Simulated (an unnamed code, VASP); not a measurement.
One calculation of SnSe2, two programs

```
Sn Se
1.0
     3.87167    0.00000    0.00000
    -1.93584    3.35297    0.00000
     0.00000    0.00000    7.24995
Sn Se
1 2
Direct
  0.00000 0.00000 0.00000
  0.66667 0.33333 0.78002
  0.33333 0.66667 0.21998
```

Alike in both runs: task single point; functional PBE; k mesh 12 × 12 × 4; occupations gaussian, width 0.02 eV; no spin polarisation.

```csv
,VASP,unnamed code
version,VASP 6.6.1,unnamed code
potentials or method,"VASP PAW PBE potentials, release 64 (Sn_d, Se)","scalar-relativistic, plane waves, PAW"
plane-wave cutoff (eV),520,420
valence electrons in the cell,26,46
```

VASP gave:

| Property | Result |
| --- | --- |
| gap on the k mesh at the Fermi level (eV) | 0.72 |
| least direct gap on the mesh (eV) | 1.07 |
| pressure (GPa) | 0.0 |
| rms of the force components (eV/Å) | 0.006 |

Problem. Which values does the unnamed code return?

Solution. gap on the k mesh at the Fermi level (eV): 0.72; least direct gap on the mesh (eV): 1.07; pressure (GPa): 0.0; rms of the force components (eV/Å): 0.000.

Atom by atom the forces differ by 0.006 eV/Å (rms over components). VASP's potentials hold 26 valence electrons a cell and the unnamed code's 46, so a difference there can come from the potentials and not from the codes.

Cost of the runs:

|  | VASP | unnamed code |
| --- | --- | --- |
| wall time | not given | 15 s |
| run on | 1 core | 1 thread |
| processor | Intel Xeon 8259CL | Intel Xeon Platinum 8488C (Sapphire Rapids) |
| launch command | `mpirun -np 1 vasp_std > vasp.out` | `dft run input.yaml --threads 1 --pin off --max-ram 2560MiB --backend cpu --events-out ev --progress --plain --runs-dir out` |

Each run was timed once on a host shared with other jobs, which can slow it. A time includes anything else that the run computed. The unnamed code was a development build. These times show the scale of the cost.
